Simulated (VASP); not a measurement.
Crystal: AgBr.

```
Ag Br
1.0
     4.13247    0.00000    0.04224
     0.00000    4.13178    0.00000
    -0.05770    0.00000    5.83937
Ag Br
2 2
Cartesian
  3.0553 3.0988 4.4109
  1.0194 1.0329 1.4707
  0.9889 1.0329 4.3901
  3.0859 3.0988 1.4915
```

| Property | Result |
| --- | --- |
| Program | VASP 6.6.1 |
| Task | relaxation of cell and atoms |
| Functional | LDA |
| Potentials or basis | VASP PAW LDA potentials, release 64 (Ag, Br) |
| Cutoff | 500 eV |
| k mesh | 6 × 6 × 4 |
| Occupations | fermi-dirac, width 0.02 eV |
| Spin | no spin polarisation |

At the start: pressure -5.9 GPa; volume 24.93 Å³/atom.

Problem. Where does the relaxation end?

Solution. Over 3 steps the energy falls by 67.0 meV/atom and the volume is 21.79 Å³/atom (-12.6 %); space group Fm-3m (No. 225, to 0.1 Å) before and after.

Step by step:
| step | energy change (eV) | largest force (eV/Å) | pressure (GPa) | volume (Å³) |
| --- | --- | --- | --- | --- |
| 1 | 0.0000 | 0.0011 | -5.95 | 99.71 |
| 2 | -0.2679 | 0.0014 | 0.16 | 86.95 |
| 3 | -0.2681 | 0.0014 | 0.00 | 87.17 |

Final structure:
```
Ag Br
1.0
     3.95139    0.00000    0.04029
     0.00000    3.95086    0.00000
    -0.05532    0.00000    5.58291
Ag Br
2 2
Direct
  0.74982 0.75000 0.74995
  0.25018 0.25000 0.25005
  0.24978 0.25000 0.75000
  0.75022 0.75000 0.25000
```

Time and hardware: the LDA cell relaxation behind this (4 atoms in its input) took 2.4 min on one MPI rank of virtual AMD Turin. Command: `mpirun -np 1 vasp_std > vasp.out`. The host was shared with other jobs.
